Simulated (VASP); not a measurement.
A run of VASP 6.6.1 is set up as follows.

POSCAR

```
AlN
1.0
    0.0000000000      0.0000000000      4.9785739302
    3.1066970521     -5.3809571379      0.0000000000
    3.1066970521      5.3809571379      0.0000000000
Al N
8 8
Direct
    0.4992049918      0.6666666667      0.3333333333
    0.4992049918      0.1666666667      0.3333333333
    0.4992049918      0.6666666667      0.8333333333
    0.4992049918      0.1666666667      0.8333333333
    0.9992049918      0.3333333333      0.1666666667
    0.9992049918      0.8333333333      0.1666666667
    0.9992049918      0.3333333333      0.6666666667
    0.9992049918      0.8333333333      0.6666666667
    0.8807950082      0.6666666667      0.3333333333
    0.8807950082      0.1666666667      0.3333333333
    0.8807950082      0.6666666667      0.8333333333
    0.8807950082      0.1666666667      0.8333333333
    0.3807950082      0.3333333333      0.1666666667
    0.3807950082      0.8333333333      0.1666666667
    0.3807950082      0.3333333333      0.6666666667
    0.3807950082      0.8333333333      0.6666666667
```

The input INCAR.step1:

```
SYSTEM = AlN
  ALGO = Normal
  EDIFF = 1E-4
  ENCUT = 600
  GGA = PE
  ISMEAR = 0
  KPAR = 4
  LASPH = .TRUE.
  LCHARG = .FALSE.
  LREAL = Auto
  LWAVE = .TRUE.
  NELM = 100
  PREC = Accurate
  SIGMA = 0.1
```

File INCAR.step2:

```
SYSTEM = AlN
  ALGO = Normal
  EDIFF = 1E-7
  EDIFFG = -0.015
  ENCUT = 600
  IBRION = 2
  ISIF = 3
  ISMEAR = 0
  ISTART = 1
  KPAR = 4
  LASPH = .TRUE.
  LCHARG = .FALSE.
  LMIXTAU = .TRUE.
  LREAL = Auto
  LWAVE = .FALSE.
  METAGGA = R2SCAN
  NELM = 100
  NSW = 80
  PREC = Accurate
  SIGMA = 0.1
```

KPOINTS

```
k-points
0
G
  8 6 6
  0 0 0
```

Potentials or basis: VASP PAW PBE potentials, release 64 (Al, N).

Launch:

```sh
$ cat potpaw_PBE.64/Al/POTCAR potpaw_PBE.64/N/POTCAR > POTCAR
$ cp INCAR.step1 INCAR
$ mpirun -np 4 vasp_std > vasp.out
$ cp INCAR.step2 INCAR
$ mpirun -np 4 vasp_std > vasp.out
```

(1) What does it give for the relaxed volume?

(2) What does it give for the band gap on the k mesh?

(3) Estimate the relaxed cell.

Answers

(1) 10.39 Å³/atom.

(2) 4.93 eV.

(3) a = 4.977 Å, b = 6.211 Å, c = 6.211 Å, α = 120.00°, β = 90.00°, γ = 90.00°.

Caveat: the PAW data sets were made with another functional, which shifts forces and pressure a little.

The r2SCAN cell relaxation behind this (16 atoms in its input) took 35 min of wall time on 4 MPI ranks of virtual AMD Turin. The host was shared, so the time is rough.
